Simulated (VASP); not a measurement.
Here is a VASP 6.6.1 calculation.

The input INCAR:

```
SYSTEM = Ga4SnS3
  ALGO = Normal
  EDIFF = 1E-6
  ENCUT = 500
  GGA = PE
  GGA_COMPAT = .False.
  ISIF = 2
  ISMEAR = 0
  LASPH = .True.
  LCHARG = .True.
  LELF = .True.
  LREAL = .False.
  LVHAR = .True.
  LWAVE = .False.
  NBANDS = 52
  NELM = 120
  PREC = Accurate
  SIGMA = 0.15
```

The input KPOINTS:

```
k-points
0
Gamma
  3 3 1
  0 0 0
```

Contents of POSCAR:

```
Ga4SnS3
1.0
    4.0919407645      0.0000000000      0.0000000000
    0.0000000000      4.0919407645      0.0000000000
    0.0000000000      0.0000000000     10.1204130230
Ga Sn S
4 1 3
Direct
    0.0000000000      0.0000000000      0.2650647236
    0.5000000000      0.5000000000      0.0000000000
    0.0000000000      0.0000000000      0.7349352764
    0.5000000000      0.5000000000      0.5000000000
    0.0000000000      0.0000000000      0.0000000000
    0.5000000000      0.5000000000      0.7350047134
    0.0000000000      0.0000000000      0.5000000000
    0.5000000000      0.5000000000      0.2649952866
```

Potentials or basis: VASP PAW PBE potentials, release 64 (Ga_d, Sn_d, S).

Command:

```sh
$ cat potpaw_PBE.64/Ga_d/POTCAR potpaw_PBE.64/Sn_d/POTCAR potpaw_PBE.64/S/POTCAR > POTCAR
$ mpirun -np 1 vasp_std > vasp.out
```

Task: What does it give for the largest force?

Result: 0.057 eV/Å.

Task: What does it give for the pressure?

Result: 0.0 GPa.

Task: Predict the band gap on the k mesh.

Result: Zero (bands 42 and 43 overlap by 0.77 eV).

Stress tensor (GPa, compression positive):
```
 0.08  0.00  0.00
 0.00  0.08  0.00
 0.00  0.00 -0.21
```

Caveat: the k points lie up to 0.62 Å⁻¹ apart, too coarse for converged energies and pressures of a metal; spin-orbit coupling is left out, which moves the levels of the heavy elements.

The PBE single point behind this (8 atoms in its input) needed 32 s on one MPI rank of Intel Xeon 8481C. The host was shared, so the time is rough.
